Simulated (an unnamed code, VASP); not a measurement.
**One calculation of KI, two programs**

```
CELL_PARAMETERS angstrom
-0.03544 3.54429 3.54429
3.54429 -0.03544 3.54429
3.50884 3.50884 0.00000
ATOMIC_POSITIONS crystal
K 0.00000 0.00000 0.00000
I 0.50000 0.50000 0.50000
```

Change from the starting cell: shear_xy strain -2.0%.

Alike in both runs: task single point; functional HSE06; k mesh 4 × 4 × 4; no spin polarisation.

|  | VASP | unnamed code |
| --- | --- | --- |
| version | VASP 6.6.1 | unnamed code |
| potentials or method | VASP PAW PBE potentials, release 64 (K_sv, I) | plane waves, PAW |
| plane-wave cutoff (eV) | 520 | 420 |
| occupations | gaussian, width 0.01 eV | fixed |
| valence electrons in the cell | 16 | 26 |

The unnamed code gave:

| Quantity | Value |
| --- | --- |
| gap on the k mesh at the Fermi level (eV) | 4.91 |
| pressure (GPa) | 0.3 |
| traceless stress, the component that is largest in VASP (GPa) | 0.08 |

Problem. Which values does VASP return?

Solution. gap on the k mesh at the Fermi level (eV): 4.90; pressure (GPa): 0.3; traceless stress, the component that is largest in VASP (GPa): 0.08.

VASP's potentials hold 16 valence electrons a cell and the unnamed code's 26, so a difference there can come from the potentials and not from the codes. The unnamed code's warnings: stress exchange threshold loose, stress scf threshold loose.

Spin-orbit coupling is off throughout.

Cost of the runs:

- unnamed code: 34 s of wall time on 2 threads of an Arm Neoverse V2, started by `dft run input.yaml --threads 2 --pin off --max-ram 2211MiB --backend cpu --events-out ev --progress --plain --runs-dir out`.

Each run was timed once on a shared host, so it is rough. A time includes anything else that the run computed. The unnamed code was a development build. These times show the scale of the cost.
